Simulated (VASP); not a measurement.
# SiGe (P6_3/mmc) in VASP: single point with PBE

Aim: the single point of SiGe with PBE.

All numbers are computed with VASP 6.6.1; they aren't measurements. Logs are shortened: lines on timing, memory, paths and dates and some standing lists are left out, and cuts for length are marked.

### Step 1. The cell of the first run

It takes space group P6_3/mmc (No. 194, hexagonal). Conventional cell: a = 4.894 Å, b = 4.894 Å, c = 3.778 Å, α = 90.00°, β = 90.00°, γ = 120.00°. Si (site symmetry -6m2) has 2 Si at 1.89 Å within 2.5 Å. Ge (site symmetry -6m2) has 9 Si at 2.83 to 3.40 Å and 6 Ge at 3.40 Å within 3.7 Å.

### Step 2. Single point, PBE

INCAR reads:

```
SYSTEM = SiGe
PREC = Accurate ; ENCUT = 520
EDIFF = 1E-6 ; ISMEAR = 0
SIGMA = 0.1 ; LREAL = .FALSE.
LASPH = .TRUE. ; NELM = 100
ALGO = Normal ; ISIF = 2
LWAVE = .FALSE. ; LCHARG = .FALSE.
GGA = PE ; NBANDS = 26
```

KPOINTS reads:

```
regular mesh
0
G
  6 6 4
  0 0 0
```

POSCAR reads:

```
SiGe
1.0
    4.8938079500      0.0000000000      0.0000000000
   -2.4469039800      4.2381620100      0.0000000000
    0.0000000000      0.0000000000      3.7778843400
Si Ge
2 2
Direct
    0.0000000000      0.0000000000      0.2500000000
    0.0000000000      0.0000000000      0.7500000000
    0.3333333300      0.6666666700      0.2500000000
    0.6666666700      0.3333333300      0.7500000000
```

Potentials or basis: VASP PAW PBE potentials, release 64 (Si, Ge_d).

Run with:

```console
cat potpaw_PBE.64/Si/POTCAR potpaw_PBE.64/Ge_d/POTCAR > POTCAR
mpirun -np 1 vasp_std > vasp.out
```

OUTCAR:

```text
SYSTEM = SiGe
   PREC = Accurate
   ENCUT = 520
   EDIFF = 1E-6
   ISMEAR = 0
   LREAL = .FALSE.
   LASPH = .TRUE.
   NELM = 100
   ISIF = 2
   GGA = PE

 ion  position               nearest neighbor table
   1  0.000  0.000  0.250-   2 1.89   2 1.89   3 2.83   3 2.83   3 2.83
   2  0.000  0.000  0.750-   1 1.89   1 1.89   4 2.83   4 2.83   4 2.83
   3  0.333  0.667  0.250-   1 2.83   1 2.83   1 2.83
   4  0.667  0.333  0.750-   2 2.83   2 2.83   2 2.83

  LATTYP: Found a hexagonal cell.
 ALAT       =     4.8938079500
 C/A-ratio  =     0.7719723329

  Lattice vectors:

 A1 = (   4.8938079500,   0.0000000000,   0.0000000000)
 A2 = (  -2.4469039800,   4.2381620100,   0.0000000000)
 A3 = (   0.0000000000,   0.0000000000,   3.7778843400)

Analysis of symmetry for initial positions (statically):
=====================================================================
 Subroutine PRICEL returns:
 Original cell was already a primitive cell.

 Routine SETGRP: Setting up the symmetry group for a
 hexagonal supercell.

 Subroutine GETGRP returns: Found 24 space group operations
 (whereof 12 operations were pure point group operations)
 out of a pool of 24 trial point group operations.

The static configuration has the point symmetry D_3d.
 The point group associated with its full space group is D_6h.

Analysis of symmetry for dynamics (positions and initial velocities):
=====================================================================
 Subroutine PRICEL returns:
 Original cell was already a primitive cell.

 Routine SETGRP: Setting up the symmetry group for a
 hexagonal supercell.

 Subroutine GETGRP returns: Found 24 space group operations
 (whereof 12 operations were pure point group operations)
 out of a pool of 24 trial point group operations.

The dynamic configuration has the point symmetry D_3d.
 The point group associated with its full space group is D_6h.

 Subroutine INISYM returns: Found 24 space group operations
 (whereof 12 operations are pure point group operations),
 and found     1 'primitive' translations

----------------------------------------------------------------------------------------

                                     Primitive cell

  volume of cell :      78.3562

  direct lattice vectors                    reciprocal lattice vectors
     4.893807950  0.000000000  0.000000000     0.204339854  0.117975670  0.000000000
    -2.446903980  4.238162010  0.000000000     0.000000000  0.235951339  0.000000000
     0.000000000  0.000000000  3.777884340     0.000000000  0.000000000  0.264698416

  length of vectors
     4.893807950  4.893807956  3.777884340     0.235951339  0.235951339  0.264698416

  position of ions in fractional coordinates (direct lattice)
     0.000000000  0.000000000  0.250000000
     0.000000000  0.000000000  0.750000000
     0.333333330  0.666666670  0.250000000
     0.666666670  0.333333330  0.750000000

  ion indices of the primitive-cell ions
   primitive index   ion index
                 1           1
                 2           2
                 3           3
                 4           4

----------------------------------------------------------------------------------------

 KPOINTS: regular mesh

Automatic generation of k-mesh.
 Grid dimensions read from file:
 generate k-points for:    6    6    4

 Generating k-lattice:

  Cartesian coordinates                     Fractional coordinates (reciprocal lattice)
     0.034056642  0.019662612  0.000000000     0.166666667  0.000000000  0.000000000
     0.000000000  0.039325223  0.000000000     0.000000000  0.166666667  0.000000000
     0.000000000  0.000000000  0.066174604     0.000000000  0.000000000  0.250000000

  Length of vectors
     0.039325223  0.039325223  0.066174604

  Shift w.r.t. Gamma in fractional coordinates (k-lattice)
     0.000000000  0.000000000  0.000000000

 Subroutine IBZKPT returns following result:
 ===========================================

 Found     21 irreducible k-points:

 Following reciprocal coordinates:
            Coordinates               Weight
  0.000000  0.000000  0.000000      1.000000
  0.166667  0.000000  0.000000      6.000000
  0.333333 -0.000000  0.000000      6.000000
  0.500000  0.000000  0.000000      3.000000
  0.166667  0.166667  0.000000      6.000000
  0.333333  0.166667  0.000000     12.000000
[... 13 lines left out ...]
  0.333333  0.166667  0.500000     12.000000
  0.333333  0.333333  0.500000      2.000000
   k-points           NKPTS =     21   k-points in BZ     NKDIM =     21   number of bands    NBANDS=     26
   number of dos      NEDOS =    301   number of ions     NIONS =      4
   total plane-waves  NPLWV =  36288
   dimension x,y,z NGX =    36 NGY =   36 NGZ =   28
   dimension x,y,z NGXF=    72 NGYF=   72 NGZF=   56
   ions per type =               2   2
   NGX,Y,Z   is equivalent  to a cutoff of  12.23, 12.23, 12.32 a.u.
   NGXF,Y,Z  is equivalent  to a cutoff of  24.46, 24.46, 24.64 a.u.
 SYSTEM =  SiGe
   PREC   = accura    normal or accurate (medium, high low for compatibility)
   ISTART =      0    job   : 0-new  1-cont  2-samecut
   ICHARG =      2    charge: 1-file 2-atom 10-const
   ISPIN  =      1    spin polarized calculation?
   LNONCOLLINEAR =      F non collinear calculations
   LSORBIT =      F    spin-orbit coupling
   LASPH  =      T    aspherical Exc in radial PAW
   ENCUT  =  520.0 eV  38.22 Ry    6.18 a.u.   9.10  9.10  7.02*2*pi/ulx,y,z
   NELM   =    100;   NELMIN=  2; NELMDL= -5     # of ELM steps
   EDIFF  = 0.1E-05   stopping-criterion for ELM
   LREAL  =      F    real-space projection
   EDIFFG = 0.1E-04   stopping-criterion for IOM
   NSW    =      0    number of steps for IOM
   IBRION =     -1    ionic relax: 0-MD 1-quasi-New 2-CG
   NFREE  =      0    steps in history (QN), initial steepest desc. (CG)
   ISIF   =      2    stress and relaxation
   ISYM   =      2    0-nonsym 1-usesym 2-fastsym
   POTIM  = 0.5000    time-step for ionic-motion
   TEBEG  =    0.0;   TEEND  =   0.0 temperature during run
   PSTRESS=    0.0 pullay stress
   NELECT =      36.0000    total number of electrons
   NUPDOWN=      -1.0000    fix difference up-down
   EMIN   =  10.00;   EMAX   =-10.00  energy-range for DOS
   EFERMI =   0.00;   METHOD = LEGACY
   ISMEAR =     0;   SIGMA  =   0.10  broadening in eV -4-tet -1-fermi 0-gaus
   EFERMI_NEDOS =   21; number of points for ismear=-14 and -15
   IALGO  =     38    algorithm
   IMIX   =      4    mixing-type and parameters
     AMIX     =   0.40;   BMIX     =  1.00
     AMIX_MAG =   1.60;   BMIX_MAG =  1.00
  volume/ion in A,a.u.               =      19.59       132.19
  Fermi-wavevector in a.u.,A,eV,Ry     =   1.263236  2.387171 21.711716  1.595766
  Thomas-Fermi vector in A             =   2.396604
   LORBIT       =      0    0 simple, 1 ext, 2 COOP (PROOUT), +10 PAW based schemes
   GGA     = PE    functional components
   LHFCALC =     F    Hartree Fock is set to
   AEXX    =    0.0000 exact exchange contribution
   IVDW    =     0    specifies the selected vdW correction
   LEPSILON=     F    determine dielectric tensor
   LRPA    =     F    only Hartree local field effects (RPA)
 non-spin polarized calculation
 Gauss-broadening in eV      SIGMA  =   0.10
  energy-cutoff  :      520.00
  volume of cell :       78.36
 maximum number of plane-waves:      2132
   NGX = 19   NGY = 19   NGZ = 15

 number of electron      35.9999967 magnetization

 Free energy of the ion-electron system (eV)
  ---------------------------------------------------
  ext. energy  EPLUGINS =         0.00000000
  ---------------------------------------------------
  free energy    TOTEN  =       -14.26991486 eV

  energy without entropy =      -14.26026877  energy(sigma->0) =      -14.26509182

 E-fermi :   6.1197     XC(G=0): -10.3376

 val. band max:        6.0797039776   @ k =   0.3333   0.1667   0.2500
 cond. band min:       6.1209983999   @ k =   0.0000   0.0000   0.5000
 fundamental gap:      0.0412944224
 Fermi energy:         6.1197072360

 k-point     1 :       0.0000    0.0000    0.0000
  band No.  band energies     occupation
      1     -18.5321      2.00000
      2     -18.5200      2.00000
      3     -18.5200      2.00000
      4     -18.5179      2.00000
      5     -18.4994      2.00000
      6     -18.4994      2.00000
[... 18 lines left out ...]
     25      11.8189      0.00000
     26      11.9175      0.00000

 k-point     2 :       0.1667    0.0000    0.0000
  band No.  band energies     occupation
      1     -18.5312      2.00000
      2     -18.5206      2.00000
      3     -18.5191      2.00000
      4     -18.5187      2.00000
      5     -18.5005      2.00000
      6     -18.4989      2.00000
[... 18 lines left out ...]
     25      11.8558      0.00000
     26      12.2391      0.00000

 k-point     3 :       0.3333   -0.0000    0.0000
  band No.  band energies     occupation
      1     -18.5289      2.00000
      2     -18.5217      2.00000
      3     -18.5207      2.00000
      4     -18.5169      2.00000
      5     -18.5028      2.00000
      6     -18.4978      2.00000
[... 18 lines left out ...]
     25      11.3483      0.00000
     26      12.6444      0.00000

 k-point     4 :       0.5000    0.0000    0.0000
  band No.  band energies     occupation
      1     -18.5273      2.00000
      2     -18.5223      2.00000
      3     -18.5222      2.00000
      4     -18.5156      2.00000
      5     -18.5043      2.00000
      6     -18.4981      2.00000
[... 18 lines left out ...]
     25      11.2455      0.00000
     26      11.9879      0.00000

 k-point     5 :       0.1667    0.1667    0.0000
  band No.  band energies     occupation
      1     -18.5296      2.00000
      2     -18.5217      2.00000
      3     -18.5201      2.00000
      4     -18.5172      2.00000
      5     -18.5025      2.00000
      6     -18.4983      2.00000
[... 18 lines left out ...]
     25      12.0495      0.00000
     26      12.4452      0.00000

 k-point     6 :       0.3333    0.1667    0.0000
  band No.  band energies     occupation
      1     -18.5272      2.00000
      2     -18.5227      2.00000
      3     -18.5223      2.00000
      4     -18.5143      2.00000
      5     -18.5054      2.00000
      6     -18.5007      2.00000
[... 340 lines left out ...]
 k-point    18 :       0.5000    0.0000    0.5000
  band No.  band energies     occupation
      1     -18.5187      2.00000
      2     -18.5187      2.00000
      3     -18.5156      2.00000
      4     -18.5156      2.00000
      5     -18.5102      2.00000
      6     -18.5102      2.00000
[... 18 lines left out ...]
     25      13.4715      0.00000
     26      13.4715      0.00000

 k-point    19 :       0.1667    0.1667    0.5000
  band No.  band energies     occupation
      1     -18.5190      2.00000
      2     -18.5190      2.00000
      3     -18.5169      2.00000
      4     -18.5169      2.00000
      5     -18.5130      2.00000
      6     -18.5130      2.00000
[... 18 lines left out ...]
     25      13.1507      0.00000
     26      13.1507      0.00000

 k-point    20 :       0.3333    0.1667    0.5000
  band No.  band energies     occupation
      1     -18.5188      2.00000
      2     -18.5188      2.00000
      3     -18.5153      2.00000
      4     -18.5153      2.00000
      5     -18.5105      2.00000
      6     -18.5105      2.00000
[... 18 lines left out ...]
     25      14.1244      0.00000
     26      14.1245      0.00000

 k-point    21 :       0.3333    0.3333    0.5000
  band No.  band energies     occupation
      1     -18.5188      2.00000
      2     -18.5188      2.00000
      3     -18.5144      2.00000
      4     -18.5144      2.00000
      5     -18.5099      2.00000
      6     -18.5099      2.00000
[... 18 lines left out ...]
     25      14.3079      0.00000
     26      14.3079      0.00000

------------------------ aborting loop because EDIFF is reached ----------------------------------------

  FORCE on cell =-STRESS in cart. coord.  units (eV):
  Direction    XX          YY          ZZ          XY          YZ          ZX
  --------------------------------------------------------------------------------------
  -------------------------------------------------------------------------------------
  Total       -3.3018414     -3.3018414     32.9202549      0.0000000      0.0000000      0.0000000
  in kB      -67.5139720    -67.5139722    673.1326203      0.0000001      0.0000000      0.0000000
  external PRESSURE =     179.3682253 kB  Pullay stress =       0.0000000 kB

 VOLUME and BASIS-vectors are now :
 -----------------------------------------------------------------------------
  energy-cutoff  :      520.00
  volume of cell :       78.36
      direct lattice vectors                 reciprocal lattice vectors
     4.893807950  0.000000000  0.000000000     0.204339854  0.117975670  0.000000000
    -2.446903980  4.238162010  0.000000000     0.000000000  0.235951339  0.000000000
     0.000000000  0.000000000  3.777884340     0.000000000  0.000000000  0.264698416

 POSITION                                       TOTAL-FORCE (eV/Angst)
 -----------------------------------------------------------------------------------
      0.00000      0.00000      0.94447        -0.000000      0.000000      0.000000
      0.00000      0.00000      2.83341         0.000000     -0.000000      0.000000
     -0.00000      2.82544      0.94447        -0.000000      0.000000      0.000000
      2.44690      1.41272      2.83341         0.000000     -0.000000     -0.000000
 -----------------------------------------------------------------------------------
    total drift:                               -0.000000      0.000000     -0.000000

  FREE ENERGIE OF THE ION-ELECTRON SYSTEM (eV)
  ---------------------------------------------------
  free  energy   TOTEN  =       -14.2699148641 eV

  energy  without entropy=      -14.2602687698  energy(sigma->0) =      -14.26509182
```

It took 28 s on 1 thread of AMD EPYC 7R13 (Zen 3), shared host; peak memory 0.17 GiB.

What came out:

```yaml
Free_energy: -14.2699 eV
Pressure: 17.9 GPa
Band_gap_on_the_k_mesh: zero (band 18 reaches 6.82 eV, above the bottom of band 19 at 5.62 eV)
```

Stress tensor (GPa, compression positive):
```
-6.75  0.00  0.00
 0.00 -6.75  0.00
 0.00  0.00 67.31
```

Levels at points of the mesh, in eV from the Fermi level:
```tsv
k point	band 16	band 17	band 18	band 19	band 20	band 21
(0.00, 0.00, 0.00)	-4.20	-2.01	-2.01	0.29	1.77	4.74
(0.50, 0.00, 0.00)	-1.10	0.43	0.46	0.93	1.81	2.75
(0.00, 0.00, 0.50)	-2.08	-2.08	-2.08	0.00	0.00	1.15
(0.50, 0.00, 0.50)	-2.90	-2.84	-2.84	2.65	2.65	3.15
```

Caveat: the k points lie up to 0.42 Å⁻¹ apart.
